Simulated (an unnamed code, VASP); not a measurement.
# BiOs: VASP beside the unnamed code

File INCAR:

```
PREC = Accurate
ENCUT = 520
EDIFF = 1E-6
ISMEAR = 0
SIGMA = 0.05
LREAL = False
LASPH = True
NELM = 80
ALGO = Normal
ISIF = 2
LWAVE = False
LCHARG = True
GGA = PS
LELF = True
LVHAR = True
NBANDS = 18
```

File KPOINTS:

```
Automatic mesh
0
Gamma
  10 10 10
```

Contents of POSCAR:

```
BiOs
1.0
    0.0000000000      2.9844468649      2.9844468649
    2.9844468649      0.0000000000      2.9844468649
    2.9844468649      2.9844468649      0.0000000000
Os Bi
1 1
Direct
    0.0000000000      0.0000000000      0.0000000000
    0.2500000000      0.2500000000      0.2500000000
```

Input for the unnamed code:

```yaml
crystal:
  lattice:
    - [0.0, 2.9844468649, 2.9844468649]
    - [2.9844468649, 0.0, 2.9844468649]
    - [2.9844468649, 2.9844468649, 0.0]
  atoms:
    - { symbol: Os, position: [0.0, 0.0, 0.0] }
    - { symbol: Bi, position: [0.25, 0.25, 0.25] }
basis:
  ecutwfc: 420
  ecutrho_ratio: 4
kpoints:
  mp_grid: { grid: [10, 10, 10] }
hamiltonian:
  xc: pbesol
scf:
  occupations: { method: gaussian, width: 0.05 }
output:
  forces: true
  stress: true
  eigenvalues: true
```

Alike in both runs: task single point; functional PBEsol; k mesh 10 × 10 × 10; occupations gaussian, width 0.05 eV; no spin polarisation.

|  | VASP | unnamed code |
| --- | --- | --- |
| version | VASP 6.6.1 | unnamed code |
| potentials or method | VASP PAW PBE potentials, release 64 (Os, Bi_d) | scalar-relativistic, plane waves, PAW |
| plane-wave cutoff (eV) | 520 | 420 |
| valence electrons in the cell | 23 | 31 |

|  | VASP | unnamed code | unnamed code less VASP |
| --- | --- | --- | --- |
| gap on the k mesh at the Fermi level (eV) | none | none | - |
| pressure (GPa) | 4.9 | 4.6 | -0.28 |

VASP's potentials were made for PBE, not for PBEsol. A gap of «none» marks a metal or a gap that the smearing closes. With one functional, cell and mesh, what is left measures potentials, basis and numerics. VASP's potentials hold 23 valence electrons a cell and the unnamed code's 31, so a difference there can come from the potentials and not from the codes.

Spin-orbit coupling is off throughout.

Time and hardware:

- unnamed code: 1.4 s of wall time on 4 threads (processor not recorded), started by `dft run input.yaml --threads 4 --pin off --max-ram 4096MiB --backend cpu --events-out ev --progress --plain --runs-dir out`.

Each run was timed once on a shared host, so it is rough. A run may also have computed things that aren't shown. The unnamed code was a development build.
